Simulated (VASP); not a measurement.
A run of VASP 6.6.1 is set up as follows.

Contents of INCAR:

```
SYSTEM = Bi2Te5
PREC = Accurate
ENCUT = 600
EDIFF = 1E-6
ISMEAR = 0
SIGMA = 0.1
LREAL = .FALSE.
LASPH = .TRUE.
NELM = 80
ALGO = Normal
ISIF = 3
LWAVE = .FALSE.
LCHARG = .FALSE.
GGA = PE
IBRION = 2
NSW = 90
EDIFFG = -0.04
```

Contents of KPOINTS:

```
regular mesh
0
G
  2 2 6
  0 0 0
```

The input POSCAR:

```
Bi2Te5
1.0
    8.7839327853      0.0000000000      0.0000000000
    0.0000000000      8.7839327853      0.0000000000
    0.0000000000      0.0000000000      3.3059970149
Bi Te
2 5
Direct
    0.5000000000      0.0000000000      0.0000000000
    0.0000000000      0.5000000000      0.0000000000
    0.7389517407      0.7389517407      0.0000000000
    0.2610482593      0.2610482593      0.0000000000
    0.2610482593      0.7389517407      0.0000000000
    0.7389517407      0.2610482593      0.0000000000
    0.5000000000      0.5000000000      0.5000000000
```

Potentials or basis: VASP PAW PBE potentials, release 64 (Bi_d, Te).

The run is started by

```console
$ cat potpaw_PBE.64/Bi_d/POTCAR potpaw_PBE.64/Te/POTCAR > POTCAR
$ mpirun -np 1 vasp_std > vasp.out
```

**Question.** Estimate the space group after relaxing (to 0.1 Å).

**Answer.** P4/mmm (No. 123).

**Question.** What does it give for the relaxed volume?

**Answer.** 37.79 Å³/atom.

**Question.** What does it give for the band gap on the k mesh?

**Answer.** Zero (bands 30 and 31 overlap by 2.19 eV).

Forces in eV/Å, atoms in the order of the input:
```
Bi   0.000  0.000  0.000
Bi   0.000  0.000  0.000
Te  -0.011 -0.011  0.000
Te   0.011  0.011  0.000
Te   0.011 -0.011  0.000
Te  -0.011  0.011  0.000
Te   0.000  0.000  0.000
```

Caveat: spin-orbit coupling is left out, which moves the levels of the heavy elements.

Time and hardware: the PBE cell relaxation behind this (7 atoms in its input) needed 9.6 min (wall time) on one MPI rank of Intel Xeon 6975P-C (Granite Rapids). The host was shared with other jobs.
